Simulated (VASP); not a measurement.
**Ge: electric field gradients with PBEsol**

Crystal: Ge.

```
CELL_PARAMETERS angstrom
0.00000 2.82868 2.82868
2.82868 0.00000 2.82868
2.82868 2.82868 0.00000
ATOMIC_POSITIONS crystal
Ge 0.00000 0.00000 0.00000
Ge 0.25000 0.25000 0.25000
```

```yaml
Program: VASP 6.6.1
Task: electric field gradients
Functional: PBEsol
Potentials_or_basis: VASP PAW PBE potentials, release 64 (Ge_d)
Cutoff: 410 eV
k_mesh: 14 × 14 × 14
Occupations: fermi-dirac, width 0.05 eV
Spin: no spin polarisation
Dipole_correction: no
Further_INCAR_settings: ALGO = Normal; EDIFF = 1e-08; NBANDS = 21
```

| Quantity | Value |
| --- | --- |
| Pressure | 0.2 GPa |
| Band gap on the k mesh | zero (filled and empty bands touch) |
| Largest electric field gradient by atom | under 0.05 V/Å² on every atom |

Levels at points of the mesh, in eV from the Fermi level:
```
           k point  band 11  band 12  band 13  band 14  band 15  band 16  band 17  band 18
(0.00, 0.00, 0.00)   -12.84    -0.04    -0.04    -0.04    -0.04     2.49     2.49     2.49
(0.50, 0.00, 0.00)   -10.74    -7.67    -1.45    -1.45     0.08     3.67     3.67     6.93
(0.50, 0.50, 0.00)    -8.94    -8.94    -3.13    -3.13     0.63     0.63     9.45     9.45
```

It took 110 s on 1 thread of Intel Xeon 8481C, on a shared host, peak memory 0.19 GiB.

Caveat: semilocal functionals underestimate gaps, and a narrow one can read as zero; the PAW data sets were made with another functional, which shifts forces and pressure a little.
